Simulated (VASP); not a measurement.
Input of a VASP 6.6.1 run:

The input POSCAR:

```
Sn
1.0
    0.0000000000      3.2674198287      3.2674198287
    3.2674198287      0.0000000000      3.2674198287
    3.2674198287      3.2674198287      0.0000000000
Sn
2
Direct
    0.5000000000      0.5000000000      0.5000000000
    0.7500000000      0.7500000000      0.7500000000
```

The input INCAR.step1:

```
  ALGO = Normal
  EDIFF = 1E-5
  ENCUT = 550
  GGA = PE
  GGA_COMPAT = False
  ISMEAR = 0
  LASPH = True
  LCHARG = False
  LREAL = False
  LWAVE = True
  NBANDS = 21
  NELM = 120
  PREC = Accurate
  SIGMA = 0.1
```

File INCAR.step2:

```
  ALGO = Normal
  BPARAM = 11.95
  CPARAM = 0.0093
  EDIFF = 1E-6
  ENCUT = 550
  GGA_COMPAT = False
  ISIF = 2
  ISMEAR = 0
  ISTART = 1
  IVDW_NL = 2
  LASPH = True
  LCHARG = False
  LMIXTAU = True
  LREAL = False
  LUSE_VDW = True
  LWAVE = False
  METAGGA = R2SCAN
  NBANDS = 21
  NELM = 120
  PREC = Accurate
  SIGMA = 0.1
```

The input KPOINTS:

```
k-points
0
Gamma
  12 12 12
```

Potentials or basis: VASP PAW PBE potentials, release 64 (Sn_d).

Run with:

```bash
$ cat potpaw_PBE.64/Sn_d/POTCAR > POTCAR
$ cp INCAR.step1 INCAR
$ mpirun -np 1 vasp_std > vasp.out
$ cp INCAR.step2 INCAR
$ mpirun -np 1 vasp_std > vasp.out
```

**Question.** Estimate the band gap on the k mesh.

**Answer.** Zero (filled and empty bands touch).

**Question.** What does it give for the pressure?

**Answer.** 0.0 GPa.

Caveat: the PAW data sets were made with another functional, which shifts forces and pressure a little; spin-orbit coupling is left out, which moves the levels of the heavy elements.

The VASP run behind this (2 atoms in its input) took 6.3 min of wall time on one MPI rank of Intel Xeon 8481C. The host was shared with other jobs, which can slow a run.
